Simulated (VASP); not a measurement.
# CoPdO2 (R-3m) in VASP: further runs, part 2 of 2

VASP 6.6.1. Earlier steps stand in the parts before.

## Step 3: Single point, PBE+U (biaxial strain in the a-b plane: -6.0 %)

File INCAR:

```
SYSTEM = CoPdO2
PREC = Accurate
ENCUT = 520
EDIFF = 1E-6
ISMEAR = 0
SIGMA = 0.1
LREAL = .FALSE.
LASPH = .TRUE.
NELM = 150
ALGO = Normal
ISIF = 2
LWAVE = .FALSE.
LCHARG = .FALSE.
LMAXMIX = 4
LDAU = .TRUE.
LDAUTYPE = 2
LDAUL = 2 -1 -1
LDAUU = 3.32 0 0
LDAUJ = 0 0 0
LDAUPRINT = 1
GGA = PE
NBANDS = 58
```

File KPOINTS:

```
regular mesh
0
G
  12 12 2
  0 0 0
```

File POSCAR:

```
CoPdO2
1.0
    2.6942003331      0.0000000000      0.0000000000
   -1.3471001666      2.3332459314      0.0000000000
    0.0000000000      0.0000000000     18.4752578475
Co Pd O
3 3 6
Direct
    0.6666666667      0.3333333333      0.8333333333
    0.3333333333      0.6666666667      0.1666666667
    0.0000000000      0.0000000000      0.5000000000
    0.0000000000      0.0000000000      0.0000000000
    0.6666666667      0.3333333333      0.3333333333
    0.3333333333      0.6666666667      0.6666666667
    0.3333333333      0.6666666667      0.7772580278
    0.0000000000      0.0000000000      0.8894086388
    0.0000000000      0.0000000000      0.1105913612
    0.6666666667      0.3333333333      0.2227419722
    0.6666666667      0.3333333333      0.4439246945
    0.3333333333      0.6666666667      0.5560753055
```

Potentials or basis: VASP PAW PBE potentials, release 64 (Co, Pd, O).

On the command line:

```bash
$ cat potpaw_PBE.64/Co/POTCAR potpaw_PBE.64/Pd/POTCAR potpaw_PBE.64/O/POTCAR > POTCAR
$ mpirun -np 1 vasp_std > vasp.out
```

OUTCAR:

```text
SYSTEM = CoPdO2
   PREC = Accurate
   ENCUT = 520
   EDIFF = 1E-6
   ISMEAR = 0
   LREAL = .FALSE.
   LASPH = .TRUE.
   NELM = 150
   ISIF = 2
   GGA = PE

 ion  position               nearest neighbor table
   1  0.667  0.333  0.833-   7 1.87   8 1.87   7 1.87   8 1.87   8 1.87   7 1.87
   2  0.333  0.667  0.167-  10 1.87   9 1.87  10 1.87   9 1.87   9 1.87  10 1.87
   3  0.000  0.000  0.500-  11 1.87  12 1.87  11 1.87  12 1.87  11 1.87  12 1.87
   4  0.000  0.000  0.000-   8 2.04   9 2.04
   5  0.667  0.333  0.333-  10 2.04  11 2.04
   6  0.333  0.667  0.667-   7 2.04  12 2.04
[... 1805 lines left out ...]
 -----------------------------------------------------------------------------
  energy-cutoff  :      520.00
  volume of cell :      116.14
      direct lattice vectors                 reciprocal lattice vectors
     2.694200333  0.000000000  0.000000000     0.371167648  0.214293741  0.000000000
    -1.347100167  2.333245931  0.000000000     0.000000000  0.428587483  0.000000000
     0.000000000  0.000000000 18.475257847     0.000000000  0.000000000  0.054126443

 POSITION                                       TOTAL-FORCE (eV/Angst)
 -----------------------------------------------------------------------------------
      1.34710      0.77775     15.39605         0.000000      0.000000     -0.000000
     -0.00000      1.55550      3.07921         0.000000      0.000000      0.000000
      0.00000      0.00000      9.23763         0.000000      0.000000      0.000000
      0.00000      0.00000      0.00000         0.000000      0.000000      0.000000
      1.34710      0.77775      6.15842         0.000000      0.000000     -0.000000
     -0.00000      1.55550     12.31684         0.000000      0.000000      0.000000
     -0.00000      1.55550     14.36004        -0.000000      0.000000     -0.311049
      0.00000      0.00000     16.43205        -0.000000     -0.000000      0.311049
      0.00000      0.00000      2.04320         0.000000      0.000000     -0.311049
      1.34710      0.77775      4.11522        -0.000000     -0.000000      0.311049
      1.34710      0.77775      8.20162         0.000000      0.000000     -0.311049
     -0.00000      1.55550     10.27363        -0.000000     -0.000000      0.311049
 -----------------------------------------------------------------------------------
    total drift:                                0.000000      0.000000      0.000000

  FREE ENERGIE OF THE ION-ELECTRON SYSTEM (eV)
  ---------------------------------------------------
  free  energy   TOTEN  =       -69.4374924488 eV

  energy  without entropy=      -69.4139244148  energy(sigma->0) =      -69.42570843
```

stdout:

```text
POSCAR found type information on POSCAR CoPdO
 POSCAR found :  3 types and      12 ions
 scaLAPACK will be used
 LDA part: xc-table for (Slater+PW92), standard interpolation
 POSCAR, INCAR and KPOINTS ok, starting setup
 FFT: planning ... GRIDC
 FFT: planning ... GRID_SOFT
 FFT: planning ... GRID
 WAVECAR not read
 entering main loop
```

It took 12 min on 1 thread of Intel Xeon 8259CL, shared host; peak memory 0.36 GiB.

Results:

```yaml
Free_energy: -69.4375 eV
Pressure: 15.8 GPa
Largest_force: 0.311 eV/Å
Band_gap_on_the_k_mesh: zero (an odd number of electrons rules out a gap without spin polarisation)
```

Forces in eV/Å, atoms in the order of the input:
```
Co   0.000  0.000  0.000
Co   0.000  0.000  0.000
Co   0.000  0.000  0.000
Pd   0.000  0.000  0.000
Pd   0.000  0.000  0.000
Pd   0.000  0.000  0.000
O    0.000  0.000 -0.311
O    0.000  0.000  0.311
O    0.000  0.000 -0.311
O    0.000  0.000  0.311
O    0.000  0.000 -0.311
O    0.000  0.000  0.311
```

Eigenvalues of the final occupation matrices:
| site | spin | trace | eigenvalues |
| --- | --- | --- | --- |
| site 1 d | 1 | 3.74 | 0.42 0.42 0.97 0.97 0.97 |
| site 1 d | 2 | 3.74 | 0.42 0.42 0.97 0.97 0.97 |
| site 2 d | 1 | 3.74 | 0.42 0.42 0.97 0.97 0.97 |
| site 2 d | 2 | 3.74 | 0.42 0.42 0.97 0.97 0.97 |
| site 3 d | 1 | 3.74 | 0.42 0.42 0.97 0.97 0.97 |
| site 3 d | 2 | 3.74 | 0.42 0.42 0.97 0.97 0.97 |

Caveat: the cell differs from its parent crystal (biaxial strain in the a-b plane: -6.0 %); the stress differs along the axes, from -5 to 26 GPa; an odd number of electrons without spin polarisation forces a metal; a magnetic or distorted state may lie lower; the run has no spin polarisation; U without spin polarisation on a metal has little footing. Spin polarisation is off, so any magnetic state and its effect on volume and gap are missing.

## Step 4: Single point, PBE+U (equal strain along all axes, cell held: +4.0 %, then relaxed in part)

File INCAR:

```
SYSTEM = CoPdO2
PREC = Accurate ; ENCUT = 520
EDIFF = 1E-6 ; ISMEAR = 0
SIGMA = 0.1 ; LREAL = .FALSE.
LASPH = .TRUE. ; NELM = 150
ALGO = Normal ; ISIF = 2
LWAVE = .FALSE. ; LCHARG = .FALSE.
LMAXMIX = 4 ; LDAU = .TRUE.
LDAUTYPE = 2 ; LDAUL = 2 -1 -1
LDAUU = 3.32 0 0 ; LDAUJ = 0 0 0
LDAUPRINT = 1 ; GGA = PE
NBANDS = 58
```

File KPOINTS:

```
Automatic mesh
0
G
  12 12 2
  0 0 0
```

File POSCAR:

```
CoPdO2
1.0
    2.9808173898      0.0000000000      0.0000000000
   -1.4904086949      2.5814635836      0.0000000000
    0.0000000000      0.0000000000     18.5465908894
Co Pd O
3 3 6
Direct
    0.6666666667      0.3333333333      0.8333333333
    0.3333333333      0.6666666667      0.1666666667
    0.0000000000      0.0000000000      0.5000000000
    0.0000000000      0.0000000000      0.0000000000
    0.6666666667      0.3333333333      0.3333333333
    0.3333333333      0.6666666667      0.6666666667
    0.3333333333      0.6666666667      0.7799956754
    0.0000000000      0.0000000000      0.8866709912
    0.0000000000      0.0000000000      0.1133290088
    0.6666666667      0.3333333333      0.2200043246
    0.6666666667      0.3333333333      0.4466623421
    0.3333333333      0.6666666667      0.5533376579
```

On the command line:

```bash
$ cat potpaw_PBE.64/Co/POTCAR potpaw_PBE.64/Pd/POTCAR potpaw_PBE.64/O/POTCAR > POTCAR
$ mpirun -np 1 vasp_std > vasp.out
```

Run time: 16 min. Hardware: 1 thread of Intel Xeon 8259CL, shared host; peak memory 0.44 GiB.

Results (log left out):

```yaml
Free_energy: -69.4849 eV
Pressure: -18.6 GPa
Largest_force: 0.025 eV/Å
Band_gap_on_the_k_mesh: zero (an odd number of electrons rules out a gap without spin polarisation)
```

Forces in eV/Å, atoms in the order of the input:
```
Co   0.000  0.000  0.000
Co   0.000  0.000  0.000
Co   0.000  0.000  0.000
Pd   0.000  0.000  0.000
Pd   0.000  0.000  0.000
Pd   0.000  0.000  0.000
O    0.000  0.000  0.025
O    0.000  0.000 -0.025
O    0.000  0.000  0.025
O    0.000  0.000 -0.025
O    0.000  0.000  0.025
O    0.000  0.000 -0.025
```

Stress tensor (GPa, compression positive):
```
-16.57   0.00   0.00
  0.00 -16.57   0.00
  0.00   0.00 -22.69
```

Levels at points of the mesh, in eV from the Fermi level:
```
           k point  band 44  band 45  band 46  band 47  band 48  band 49
(0.00, 0.00, 0.00)    -1.25    -0.76    -0.76    -0.76    -0.76     1.96
(0.50, 0.00, 0.00)    -0.35    -0.35     0.13     0.43     0.43     1.52
(0.00, 0.00, 0.50)    -1.05    -1.05    -1.05    -0.63    -0.63     1.91
(0.50, 0.00, 0.50)    -0.35    -0.35     0.21     0.21     0.58     1.37
```

Eigenvalues of the final occupation matrices:
```tsv
site	spin	trace	eigenvalues
site 1 d	1	3.62	0.37 0.37 0.96 0.96 0.96
site 1 d	2	3.62	0.37 0.37 0.96 0.96 0.96
site 2 d	1	3.62	0.37 0.37 0.96 0.96 0.96
site 2 d	2	3.62	0.37 0.37 0.96 0.96 0.96
site 3 d	1	3.62	0.37 0.37 0.96 0.96 0.96
site 3 d	2	3.62	0.37 0.37 0.96 0.96 0.96
```

Caveat: the cell differs from its parent crystal (equal strain along all axes, cell held: +4.0 %, then relaxed in part); the stress differs along the axes, from -23 to -17 GPa; an odd number of electrons without spin polarisation forces a metal; a magnetic or distorted state may lie lower; the run has no spin polarisation; U without spin polarisation on a metal has little footing.

## Step 5: Overview

| cell | gap on the mesh (eV) | pressure (GPa) | largest force (eV/Å) |
| --- | --- | --- | --- |
| a = 2.923, b = 2.923, c = 17.684 Å, angles 90.0, 90.0, 120.0°, 12 atoms, atomic positions A | none | -5.3 | 0.06 |
| a = 2.694, b = 2.694, c = 18.475 Å, angles 90.0, 90.0, 120.0°, 12 atoms, atomic positions B | none | 15.8 | 0.31 |
| a = 2.981, b = 2.981, c = 18.547 Å, angles 90.0, 90.0, 120.0°, 12 atoms, atomic positions C | none | -18.6 | 0.02 |

Alike in all rows: task single point; level PBE+U; potentials or basis VASP PAW PBE potentials, release 64 (Co, Pd, O); no spin polarisation; Co d U = 3.32 eV; k mesh 12 × 12 × 2; cutoff (eV) 520; smearing gaussian 0.1 eV.

Caveats: an odd number of electrons without spin polarisation forces a metal; a magnetic or distorted state may lie lower; the run has no spin polarisation; U without spin polarisation on a metal has little footing; the stress differs along the axes, from -8 to -0 GPa (at least some runs); the stress differs along the axes, from -5 to 26 GPa (at least some runs); the stress differs along the axes, from -23 to -17 GPa (at least some runs).

Absolute energies hang on the potentials; compare differences alone.
